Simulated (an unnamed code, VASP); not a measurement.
**Two plane-wave programs on AgCl4**

```
Ag Cl
1.0
     4.41398    0.00000    0.00000
     0.00000    4.41398    0.00000
     0.00000    0.00000    6.24231
Ag Cl
1 4
Direct
  0.00000 0.00000 0.00000
  0.50000 0.00000 0.25000
  0.00000 0.50000 0.75000
  0.50000 0.00000 0.75000
  0.00000 0.50000 0.25000
```

Change from the starting cell: ordered vacancies on the cation sites of fluorite (P4/mmm, No. 123).

Alike in both runs: task relaxation of cell and atoms; functional PBE; k mesh 8 × 8 × 6; occupations gaussian, width 0.1 eV; no spin polarisation.

```csv
,VASP,unnamed code
version,VASP 6.6.1,unnamed code
potentials or method,"VASP PAW PBE potentials, release 64 (Ag, Cl)","scalar-relativistic, plane waves, PAW"
plane-wave cutoff (eV),600,420
valence electrons in the cell,39,47
```

|  | VASP | unnamed code | unnamed code less VASP |
| --- | --- | --- | --- |
| gap on the k mesh at the Fermi level, each at its own relaxed structure (eV) | none | none | - |
| relaxed volume (Å³/atom) | 26.66 | 27.53 | +0.868 |
| relaxed length of the cell vector where the two differ most in proportion (Å) | 7.708 | 7.959 | +0.2505 |

A gap of «none» marks a metal or a gap that the smearing closes. VASP's potentials hold 39 valence electrons a cell and the unnamed code's 47, so a difference there can come from the potentials and not from the codes.

Time and hardware:

|  | VASP | unnamed code |
| --- | --- | --- |
| wall time | not given | 6.1 min |
| run on | 1 core | 1 thread |
| processor | Intel Xeon 6975P-C (Granite Rapids) | Arm Neoverse N1 |
| launch command | `mpirun -np 1 vasp_std > vasp.out` | `dft run input.yaml --threads 1 --pin off --max-ram 2048MiB --backend cpu --events-out ev --progress --plain --runs-dir out` |

Each time is that of a single run on a host shared with other jobs, which can slow it. The unnamed code's time covers its whole relaxation, of 15 steps. The unnamed code was a development build.
